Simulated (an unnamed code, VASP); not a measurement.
# Ba2NF: VASP beside the unnamed code

Contents of INCAR:

```
  ALGO = Normal
  EDIFF = 1E-6
  ENCUT = 1350
  GGA = CA
  GGA_COMPAT = F
  ISIF = 2
  ISMEAR = 0
  LASPH = T
  LCHARG = F
  LREAL = F
  LWAVE = F
  NBANDS = 24
  NELM = 120
  PREC = Accurate
  SIGMA = 0.05
```

Contents of KPOINTS:

```
k-points
0
Gamma
  9 9 9
```

POSCAR

```
Ba2NF
1.0
    2.0108224243      1.1609488680      6.1410948888
   -2.0108224243      1.1609488680      6.1410948888
    0.0000000000     -2.3218977359      6.1410948888
Ba N F
2 1 1
Direct
    0.7576400200      0.7576400200      0.7576400200
    0.2423599800      0.2423599800      0.2423599800
    0.5000000000      0.5000000000      0.5000000000
    0.0000000000      0.0000000000      0.0000000000
```

Input for the unnamed code:

```yaml
crystal:
  lattice:
    - [2.0108224243, 1.160948868, 6.1410948888]
    - [-2.0108224243, 1.160948868, 6.1410948888]
    - [0.0, -2.3218977359, 6.1410948888]
  atoms:
    - { symbol: Ba, position: [0.75764002, 0.75764002, 0.75764002] }
    - { symbol: Ba, position: [0.24235998, 0.24235998, 0.24235998] }
    - { symbol: "N", position: [0.5, 0.5, 0.5] }
    - { symbol: F, position: [0.0, 0.0, 0.0] }
basis:
  ecutwfc: 420
kpoints:
  mp_grid: { grid: [9, 9, 9] }
hamiltonian:
  xc: lda
scf:
  occupations: { method: gaussian, width: 0.05 }
output:
  forces: true
  stress: true
  eigenvalues: true
```

Change from the starting cell: strain +0.000 along x and y, -0.080 along z, atoms carried along.

Alike in both runs: task single point; functional LDA; k mesh 9 × 9 × 9; occupations gaussian, width 0.05 eV; no spin polarisation.

```csv
,VASP,unnamed code
version,VASP 6.6.1,unnamed code
potentials or method,"VASP PAW LDA potentials, release 64 (Ba_sv, N_h, F_h)","scalar-relativistic, plane waves, PAW"
plane-wave cutoff (eV),1350,420
valence electrons in the cell,32,32
```

```csv
,VASP,unnamed code,unnamed code less VASP
gap on the k mesh at the Fermi level (eV),0.63,0.66,+0.033
least direct gap on the mesh (eV),0.66,0.69,+0.031
pressure (GPa),1.5,-0.2,-1.70
"traceless stress, the component that is largest in VASP (GPa)",2.83,2.75,-0.088
rms of the force components (eV/Å),0.294,0.209,-0.0845
```

LDA's correlation is that of Perdew and Zunger in VASP and of Perdew and Wang (1992) in the unnamed code. Atom by atom the forces differ by 0.085 eV/Å (rms over components).

Spin-orbit coupling is off throughout.
